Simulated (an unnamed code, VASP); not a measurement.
# BaTe: VASP beside the unnamed code

The input INCAR:

```
PREC = Accurate ; ENCUT = 520
EDIFF = 1E-6 ; ISMEAR = 0
SIGMA = 0.01 ; LREAL = F
LASPH = T ; NELM = 150
ALGO = Normal ; ISIF = 2
LWAVE = F ; LCHARG = T
MAGMOM = 0 0 0 0 0 0 ; LORBIT = 11
LSORBIT = T ; GGA_COMPAT = F
LORBMOM = T ; GGA = PS
LVHAR = T ; NBANDS = 28
```

File KPOINTS:

```
regular mesh
0
Gamma
  6 6 6
```

The input POSCAR:

```
BaTe
1.0
    3.4019440450      3.4019440450      0.0000000000
   -3.4019440450      3.4019440450      0.0000000000
    0.0000000000      3.4019440450      3.4866051516
Ba Te
1 1
Direct
    0.0000000000      0.0000000000      0.0000000000
    0.5000000000      0.5000000000      0.0000000000
```

Input for the unnamed code:

```yaml
crystal:
  lattice:
    - [3.40194404498, 3.40194404498, 0.0]
    - [-3.40194404498, 3.40194404498, 0.0]
    - [0.0, 3.40194404498, 3.48660515159]
  atoms:
    - { symbol: Ba, position: [0.0, 0.0, 0.0] }
    - { symbol: Te, position: [0.5, 0.5, 0.0] }
kpoints:
  mp_grid: { grid: [6, 6, 6] }
scf:
  occupations: { method: fixed }
  convergence: { dr2_threshold: 1.0e-10 }
hamiltonian:
  xc: pbesol
  pseudopotentials: { kind: all_electron, lapw: { basis_error: 0.0005 } }
magnetization:
  noncollinear: true
  spin_orbit: true
output:
  forces: true
  stress: true
  eigenstates:
    kpoints:
      - [0.0, 0.0, 0.0]
      - [-0.5, 0.5, 0.0]
      - [-0.5, -0.5, -0.5]
      - [0.0, 0.0, -0.5]
      - [0.0, -0.5, -0.5]
      - [0.0, 0.5, 0.0]
      - [-0.5, 0.0, 0.0]
      - [-0.5, 0.0, -0.5]
  eigenvalues: true
```

Change from the starting cell: film at in-plane strain -0.02.

Alike in both runs: task single point; functional PBEsol; k mesh 6 × 6 × 6; non-collinear spin, spin-orbit coupling.

```csv
,VASP,unnamed code
version,VASP 6.6.1,unnamed code
potentials or method,"VASP PAW PBE potentials, release 64 (Ba_sv, Te), cutoff 520 eV",all-electron LAPW
occupations,"gaussian, width 0.01 eV",fixed
```

|  | VASP | unnamed code | unnamed code less VASP |
| --- | --- | --- | --- |
| pressure (GPa) | 1.7 | 1.3 | -0.44 |
| traceless stress, the component that is largest in VASP (GPa) | -1.36 | -1.29 | +0.075 |

VASP's potentials were made for PBE, not for PBEsol. The unnamed code ran all-electron here, and VASP with PAW potentials.

How long it took:

|  | VASP | unnamed code |
| --- | --- | --- |
| wall time | not given | 66 s |
| run on | 1 core | 1 thread |
| processor | virtual AMD Turin | Intel Xeon Platinum 8488C (Sapphire Rapids) |
| launch command | `mpirun -np 1 vasp_ncl > vasp.out` | `dft run input.yaml --threads 1 --pin off --max-ram 3072MiB --backend cpu --events-out ev --progress --plain --runs-dir out` |

Each run was timed once on a shared host, so it is rough. A time includes anything else that the run computed. The unnamed code was a development build. These times show the scale of the cost.
